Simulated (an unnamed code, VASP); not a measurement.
Lu2NF3 in VASP and in the unnamed code

```
Lu N F
1.0
     3.90138    0.00000    0.00000
     0.00000    3.90138    0.00000
     0.00000    0.00000    5.55218
Lu N F
2 1 3
Cartesian
  0.0000 1.9507 4.4550
  1.9507 0.0000 1.0972
  0.0000 0.0000 0.0000
  1.9507 1.9507 0.0000
  0.0000 1.9507 2.3168
  1.9507 0.0000 3.2354
```

Change from the starting cell: species swapped into the Zr2CuSb3 type (P-4m2, No. 115).

Alike in both runs: functional PBE; k mesh 4 × 4 × 4; occupations gaussian, width 0.1 eV; no spin polarisation.

The unnamed code relaxed the structure, and its values are those at the end. VASP's run is a single point on that final structure, the one shown.

|  | VASP | unnamed code |
| --- | --- | --- |
| version | VASP 6.6.1 | unnamed code |
| potentials or method | VASP PAW PBE potentials, release 64 (Lu, N, F) | scalar-relativistic, plane waves, PAW |
| plane-wave cutoff (eV) | 520 | 420 |
| valence electrons in the cell | 76 | 76 |

|  | VASP | unnamed code | unnamed code less VASP |
| --- | --- | --- | --- |
| gap on the k mesh at the Fermi level (eV) | 1.53 | 1.56 | +0.026 |
| least direct gap on the mesh (eV) | 2.65 | 2.67 | +0.023 |
| pressure (GPa) | 0.9 | 0.1 | -0.77 |
| rms of the force components (eV/Å) | 0.036 | 0.007 | -0.0292 |

Spin-orbit coupling is off throughout.

How long it took:

- unnamed code: 19 s of wall time on 1 thread of an Arm Neoverse V2, started by `dft run input.yaml --threads 1 --pin off --max-ram 2560MiB --backend cpu --events-out ev --progress --plain --runs-dir out`.

Each run was timed once on a shared host, so it is rough. The unnamed code's time covers its whole relaxation, of 2 steps. The unnamed code was a development build.
